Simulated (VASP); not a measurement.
# ZrC (Fm-3m) in VASP: further runs

ZrC is run at these levels: PBE; tasks: single point, relaxation of the atoms.

Everything below comes from runs of VASP 6.6.1. Logs are shortened: lines on timing, memory, paths and dates and some standing lists are left out, and cuts for length are marked.

## (1) The cell of the first run

The structure is cubic, space group Fm-3m (No. 225). Conventional cell: a = 4.730 Å, b = 4.730 Å, c = 4.730 Å, α = 90.00°, β = 90.00°, γ = 90.00°. Zr (site symmetry m-3m) has 6 C at 2.37 Å within 3.1 Å. Within 3.1 Å of C (site symmetry m-3m) lie 6 Zr at 2.37 Å.

## (2) Single point, PBE

The input, INCAR:

```
ALGO = Normal
EDIFF = 1E-6
ENCUT = 600
GGA = PE
GGA_COMPAT = F
ISIF = 2
ISMEAR = -1
LASPH = T
LCHARG = F
LREAL = F
LWAVE = F
NBANDS = 15
NELM = 120
PREC = Accurate
SIGMA = 0.1
```

The input, KPOINTS:

```
k-points
0
Gamma
  7 7 7
```

The input, POSCAR:

```
ZrC
1.0
    0.0000000000      2.3650000000      2.3650000000
    2.3650000000      0.0000000000      2.3650000000
    2.3650000000      2.3650000000      0.0000000000
Zr C
1 1
Direct
    0.5000000000      0.5000000000      0.5000000000
    0.0000000000      0.0000000000      0.0000000000
```

Potentials or basis: VASP PAW PBE potentials, release 64 (Zr_sv, C).

Run with:

```
$ cat potpaw_PBE.64/Zr_sv/POTCAR potpaw_PBE.64/C/POTCAR > POTCAR
$ mpirun -np 1 vasp_std > vasp.out
```

OUTCAR:

```text
EDIFF = 1E-6
   ENCUT = 600
   GGA = PE
   ISIF = 2
   ISMEAR = -1
   LASPH = T
   LREAL = F
   NELM = 120
   PREC = Accurate

 ion  position               nearest neighbor table
   1  0.500  0.500  0.500-   2 2.37   2 2.37   2 2.37   2 2.37   2 2.37   2 2.37
   2  0.000  0.000  0.000-   1 2.37   1 2.37   1 2.37   1 2.37   1 2.37   1 2.37

  LATTYP: Found a face centered cubic cell.
 ALAT       =     4.7300000000

  Lattice vectors:

 A1 = (   0.0000000000,   2.3650000000,   2.3650000000)
 A2 = (   2.3650000000,   0.0000000000,   2.3650000000)
 A3 = (   2.3650000000,   2.3650000000,   0.0000000000)

Analysis of symmetry for initial positions (statically):
=====================================================================
 Subroutine PRICEL returns:
 Original cell was already a primitive cell.

 Routine SETGRP: Setting up the symmetry group for a
 face centered cubic supercell.

 Subroutine GETGRP returns: Found 48 space group operations
 (whereof 48 operations were pure point group operations)
 out of a pool of 48 trial point group operations.

The static configuration has the point symmetry O_h .

Analysis of symmetry for dynamics (positions and initial velocities):
=====================================================================
 Subroutine PRICEL returns:
 Original cell was already a primitive cell.

 Routine SETGRP: Setting up the symmetry group for a
 face centered cubic supercell.

 Subroutine GETGRP returns: Found 48 space group operations
 (whereof 48 operations were pure point group operations)
 out of a pool of 48 trial point group operations.

The dynamic configuration has the point symmetry O_h .

 Subroutine INISYM returns: Found 48 space group operations
 (whereof 48 operations are pure point group operations),
 and found     1 'primitive' translations

----------------------------------------------------------------------------------------

                                     Primitive cell

  volume of cell :      26.4560

  direct lattice vectors                    reciprocal lattice vectors
     0.000000000  2.365000000  2.365000000    -0.211416490  0.211416490  0.211416490
     2.365000000  0.000000000  2.365000000     0.211416490 -0.211416490  0.211416490
     2.365000000  2.365000000  0.000000000     0.211416490  0.211416490 -0.211416490

  length of vectors
     3.344615075  3.344615075  3.344615075     0.366184103  0.366184103  0.366184103

  position of ions in fractional coordinates (direct lattice)
     0.500000000  0.500000000  0.500000000
     0.000000000  0.000000000  0.000000000

  ion indices of the primitive-cell ions
   primitive index   ion index
                 1           1
                 2           2

----------------------------------------------------------------------------------------

 KPOINTS: k-points

Automatic generation of k-mesh.
 Grid dimensions read from file:
 generate k-points for:    7    7    7

 Generating k-lattice:

  Cartesian coordinates                     Fractional coordinates (reciprocal lattice)
    -0.030202356  0.030202356  0.030202356     0.142857143  0.000000000  0.000000000
     0.030202356 -0.030202356  0.030202356     0.000000000  0.142857143  0.000000000
     0.030202356  0.030202356 -0.030202356     0.000000000  0.000000000  0.142857143

  Length of vectors
     0.052312015  0.052312015  0.052312015

  Shift w.r.t. Gamma in fractional coordinates (k-lattice)
     0.000000000  0.000000000  0.000000000

 Subroutine IBZKPT returns following result:
 ===========================================

 Found     20 irreducible k-points:

 Following reciprocal coordinates:
            Coordinates               Weight
  0.000000  0.000000  0.000000      1.000000
  0.142857  0.000000  0.000000      8.000000
  0.285714  0.000000  0.000000      8.000000
  0.428571  0.000000  0.000000      8.000000
  0.142857  0.142857  0.000000      6.000000
  0.285714  0.142857  0.000000     24.000000
[... 12 lines left out ...]
 -0.428571  0.428571  0.142857     24.000000
 -0.285714  0.428571  0.142857     24.000000
   k-points           NKPTS =     20   k-points in BZ     NKDIM =     20   number of bands    NBANDS=     15
   number of dos      NEDOS =    301   number of ions     NIONS =      2
   total plane-waves  NPLWV =  21952
   dimension x,y,z NGX =    28 NGY =   28 NGZ =   28
   dimension x,y,z NGXF=    56 NGYF=   56 NGZF=   56
   ions per type =               1   1
   NGX,Y,Z   is equivalent  to a cutoff of  13.92, 13.92, 13.92 a.u.
   NGXF,Y,Z  is equivalent  to a cutoff of  27.84, 27.84, 27.84 a.u.
 SYSTEM =  unknown system
   PREC   = accura    normal or accurate (medium, high low for compatibility)
   ISTART =      0    job   : 0-new  1-cont  2-samecut
   ICHARG =      2    charge: 1-file 2-atom 10-const
   ISPIN  =      1    spin polarized calculation?
   LNONCOLLINEAR =      F non collinear calculations
   LSORBIT =      F    spin-orbit coupling
   LASPH  =      T    aspherical Exc in radial PAW
   ENCUT  =  600.0 eV  44.10 Ry    6.64 a.u.   6.68  6.68  6.68*2*pi/ulx,y,z
   NELM   =    120;   NELMIN=  2; NELMDL= -5     # of ELM steps
   EDIFF  = 0.1E-05   stopping-criterion for ELM
   LREAL  =      F    real-space projection
   EDIFFG = 0.1E-04   stopping-criterion for IOM
   NSW    =      0    number of steps for IOM
   IBRION =     -1    ionic relax: 0-MD 1-quasi-New 2-CG
   NFREE  =      0    steps in history (QN), initial steepest desc. (CG)
   ISIF   =      2    stress and relaxation
   ISYM   =      2    0-nonsym 1-usesym 2-fastsym
   POTIM  = 0.5000    time-step for ionic-motion
   TEBEG  =    0.0;   TEEND  =   0.0 temperature during run
   PSTRESS=    0.0 pullay stress
   NELECT =      16.0000    total number of electrons
   NUPDOWN=      -1.0000    fix difference up-down
   EMIN   =  10.00;   EMAX   =-10.00  energy-range for DOS
   EFERMI =   0.00;   METHOD = LEGACY
   ISMEAR =    -1;   SIGMA  =   0.10  broadening in eV -4-tet -1-fermi 0-gaus
   EFERMI_NEDOS =   21; number of points for ismear=-14 and -15
   IALGO  =     38    algorithm
   IMIX   =      4    mixing-type and parameters
     AMIX     =   0.40;   BMIX     =  1.00
     AMIX_MAG =   1.60;   BMIX_MAG =  1.00
  volume/ion in A,a.u.               =      13.23        89.27
  Fermi-wavevector in a.u.,A,eV,Ry     =   1.384439  2.616209 26.077880  1.916670
  Thomas-Fermi vector in A             =   2.508943
   LORBIT       =      0    0 simple, 1 ext, 2 COOP (PROOUT), +10 PAW based schemes
   GGA     = PE    functional components
   LHFCALC =     F    Hartree Fock is set to
   AEXX    =    0.0000 exact exchange contribution
   IVDW    =     0    specifies the selected vdW correction
   LEPSILON=     F    determine dielectric tensor
   LRPA    =     F    only Hartree local field effects (RPA)
 non-spin polarized calculation
  energy-cutoff  :      600.00
  volume of cell :       26.46
 maximum number of plane-waves:       905
   NGX = 13   NGY = 13   NGZ = 13

 number of electron      16.0000000 magnetization

 Free energy of the ion-electron system (eV)
  ---------------------------------------------------
  ext. energy  EPLUGINS =         0.00000000
  ---------------------------------------------------
  free energy    TOTEN  =       -19.46135725 eV

  energy without entropy =      -19.45011989  energy(sigma->0) =      -19.45573857

 E-fermi :   9.3728     XC(G=0): -12.0400

 val. band max:        9.3646689477   @ k =   0.4286   0.4286   0.0000
 cond. band min:       9.7573439340   @ k =   0.1429   0.1429   0.0000
 fundamental gap:      0.3926749863
 Fermi energy:         9.3728246220

 k-point     1 :       0.0000    0.0000    0.0000
  band No.  band energies     occupation
      1     -38.7835      2.00000
      2     -16.5059      2.00000
      3     -16.5059      2.00000
      4     -16.5059      2.00000
      5      -1.8389      2.00000
      6      10.3327      0.00014
      7      10.3327      0.00014
      8      10.3327      0.00014
      9      10.4833      0.00003
     10      10.4833      0.00003
     11      10.4833      0.00003
     12      12.1543      0.00000
     13      12.1543      0.00000
     14      16.4946      0.00000
     15      19.8259      0.00000

 k-point     2 :       0.1429    0.0000    0.0000
  band No.  band energies     occupation
      1     -38.7662      2.00000
      2     -16.6650      2.00000
      3     -16.5201      2.00000
      4     -16.5201      2.00000
      5      -1.4034      2.00000
      6       8.3752      1.99991
      7       8.8139      1.99256
      8       8.8139      1.99256
      9      11.0779      0.00000
     10      11.0779      0.00000
     11      11.5273      0.00000
     12      14.0005      0.00000
     13      14.0005      0.00000
     14      17.3762      0.00000
     15      20.9589      0.00000

 k-point     3 :       0.2857    0.0000    0.0000
  band No.  band energies     occupation
      1     -38.7269      2.00000
      2     -17.0058      2.00000
      3     -16.5517      2.00000
      4     -16.5517      2.00000
      5      -0.3035      2.00000
      6       6.1664      2.00000
      7       7.3802      2.00000
      8       7.3802      2.00000
      9      12.2612      0.00000
     10      12.2612      0.00000
     11      12.4029      0.00000
     12      16.7145      0.00000
     13      16.7145      0.00000
     14      18.3052      0.00000
     15      22.6594      0.00000
[... 271 lines left out ...]
 k-point    19 :      -0.4286    0.4286    0.1429
  band No.  band energies     occupation
      1     -38.6649      2.00000
      2     -17.1087      2.00000
      3     -16.8373      2.00000
      4     -16.7563      2.00000
      5      -0.2133      2.00000
      6       6.7295      2.00000
      7       7.2633      2.00000
      8       7.7585      2.00000
      9      10.8195      0.00000
     10      14.2075      0.00000
     11      14.9125      0.00000
     12      15.1820      0.00000
     13      17.2929      0.00000
     14      20.7637      0.00000
     15      21.7884      0.00000

 k-point    20 :      -0.2857    0.4286    0.1429
  band No.  band energies     occupation
      1     -38.6622      2.00000
      2     -17.0122      2.00000
      3     -16.9837      2.00000
      4     -16.7400      2.00000
      5       0.0562      2.00000
      6       6.3454      2.00000
      7       7.0674      2.00000
      8       7.3484      2.00000
      9      12.0047      0.00000
     10      13.2072      0.00000
     11      14.8527      0.00000
     12      16.4085      0.00000
     13      16.6843      0.00000
     14      22.0808      0.00000
     15      22.3197      0.00000

------------------------ aborting loop because EDIFF is reached ----------------------------------------

  FORCE on cell =-STRESS in cart. coord.  units (eV):
  Direction    XX          YY          ZZ          XY          YZ          ZX
  --------------------------------------------------------------------------------------
  -------------------------------------------------------------------------------------
  Total       -0.4473616     -0.4473616     -0.4473616     -0.0000000      0.0000000      0.0000000
  in kB      -27.0922966    -27.0922966    -27.0922966     -0.0000000      0.0000000      0.0000000
  external PRESSURE =     -27.0922966 kB  Pullay stress =       0.0000000 kB

 VOLUME and BASIS-vectors are now :
 -----------------------------------------------------------------------------
  energy-cutoff  :      600.00
  volume of cell :       26.46
      direct lattice vectors                 reciprocal lattice vectors
     0.000000000  2.365000000  2.365000000    -0.211416490  0.211416490  0.211416490
     2.365000000  0.000000000  2.365000000     0.211416490 -0.211416490  0.211416490
     2.365000000  2.365000000  0.000000000     0.211416490  0.211416490 -0.211416490

 POSITION                                       TOTAL-FORCE (eV/Angst)
 -----------------------------------------------------------------------------------
      2.36500      2.36500      2.36500         0.000000     -0.000000     -0.000000
      0.00000      0.00000      0.00000        -0.000000      0.000000      0.000000
 -----------------------------------------------------------------------------------
    total drift:                                0.000000      0.000000      0.000000

  FREE ENERGIE OF THE ION-ELECTRON SYSTEM (eV)
  ---------------------------------------------------
  free  energy   TOTEN  =       -19.4613572515 eV

  energy  without entropy=      -19.4501198891  energy(sigma->0) =      -19.45573857
```

Wall time 23 s (1 thread of Intel Xeon 8259CL, shared host); peak memory 0.16 GiB.

Results:

```yaml
Free_energy: -19.4614 eV
Pressure: -2.7 GPa
Band_gap_on_the_k_mesh: zero (bands 8 and 9 overlap by 1.28 eV)
```

Levels at points of the mesh, in eV from the Fermi level:
```
           k point  band 5  band 6  band 7  band 8  band 9  band 10  band 11  band 12
(0.00, 0.00, 0.00)  -11.21    0.96    0.96    0.96    1.11     1.11     1.11     2.78
```

## (3) Relaxation of the atoms, PBE

The input, INCAR:

```
  ALGO = Normal
  EDIFF = 1E-7
  EDIFFG = -0.02
  ENCUT = 520
  GGA = PE
  GGA_COMPAT = F
  IBRION = 2
  ISIF = 2
  ISMEAR = -1
  LASPH = T
  LCHARG = F
  LREAL = F
  LWAVE = F
  NELM = 120
  NELMIN = 4
  NSW = 50
  PREC = Accurate
  SIGMA = 0.1
```

KPOINTS is that of step 2.

POSCAR is that of step 2.

Potentials or basis: VASP PAW PBE potentials, release 64 (Zr_sv, C).

Run with:

```
$ cat potpaw_PBE.64/Zr_sv/POTCAR potpaw_PBE.64/C/POTCAR > POTCAR
$ mpirun -np 1 vasp_std > vasp.out
```

It took 22 s on 1 thread of Intel Xeon 8259CL, shared host; peak memory 0.16 GiB.

The run converged. Its results:

```
Free energy             : -19.4605 eV
Pressure after relaxing : -2.6 GPa
Band gap on the k mesh  : zero (bands 8 and 9 overlap by 1.28 eV)
```

Final structure:
```xyz
2
Lattice="0.0000 2.3650 2.3650 2.3650 0.0000 2.3650 2.3650 2.3650 0.0000" Properties=species:S:1:pos:R:3 pbc="T T T"
Zr    2.3650    2.3650    2.3650
C     0.0000    0.0000    0.0000
```

Levels at points of the mesh, in eV from the Fermi level:
| k point | band 6 | band 7 | band 8 | band 9 | band 10 | band 11 |
| --- | --- | --- | --- | --- | --- | --- |
| (0.00, 0.00, 0.00) | 0.96 | 0.96 | 0.96 | 1.11 | 1.11 | 1.11 |

Caveat: the relaxation stopped at its first step, so nothing moved.

The gap in the log of VASP goes by the Fermi energy; the results here count the filled bands.